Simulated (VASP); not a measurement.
Set up this calculation in VASP 6.6.1, as the native input.

```yaml
Task: single point
Functional: PBE
Dispersion: D3(BJ)
Potentials_or_basis: VASP PAW PBE potentials, release 64 (Si, S, Se)
Cutoff: 400 eV
k_mesh: 9 × 9 × 1
Occupations: gaussian, width 0.05 eV
Spin: no spin polarisation
Dipole_correction: yes
Further_INCAR_settings: ALGO = Normal; EDIFF = 1e-06; NBANDS = 25; NELMDL = -8
```

The structure of SiSeS lies in POSCAR:

```
SiSeS
1.0
    3.3749372877      0.0000000000      0.0000000000
   -1.6874686438      2.9227814273      0.0000000000
    0.0000000000      0.0000000000     23.0208509056
Si S Se
2 2 2
Direct
    0.0000000000      0.0000000000      0.2587628958
    0.8888888889     -0.8888888889      0.5344680312
    0.3333333333      0.6666666667      0.3153847563
    1.2222222222     -0.2222222222      0.4778461708
    0.6666666667      0.3333333333      0.1954749639
    1.5555555556     -0.5555555556      0.5977559631
```

This cell differs from its parent crystal: layers slid over each other.

The input as run:

INCAR

```
ALGO = Normal ; DIPOL = 0.5 0.5 0.397
EDIFF = 1E-6 ; ENCUT = 400
GGA = PE ; GGA_COMPAT = False
IDIPOL = 3 ; ISIF = 2
ISMEAR = 0 ; IVDW = 12
LASPH = True ; LCHARG = False
LDIPOL = True ; LREAL = False
LWAVE = False ; NBANDS = 25
NELM = 120 ; NELMDL = -8
PREC = Accurate ; SIGMA = 0.05
```

KPOINTS

```
k-points
0
Gamma
  9 9 1
```

Potentials or basis: VASP PAW PBE potentials, release 64 (Si, S, Se).

Command:

```sh
$ cat potpaw_PBE.64/Si/POTCAR potpaw_PBE.64/S/POTCAR potpaw_PBE.64/Se/POTCAR > POTCAR
$ mpirun -np 1 vasp_std > vasp.out
```

It gave:

```
Largest force              : 0.048 eV/Å
Band gap on the k mesh     : 0.65 eV (least direct gap 1.41 eV)
Dispersion energy per atom : -0.292 eV
```

Caveat: the cell differs from its parent crystal (layers slid over each other); semilocal functionals underestimate gaps, and a narrow one can read as zero.

Run time: 2.9 min on 1 thread of AMD EPYC 7R13 Processor (Zen 3), with other jobs on the host, peak memory 0.3 GiB.
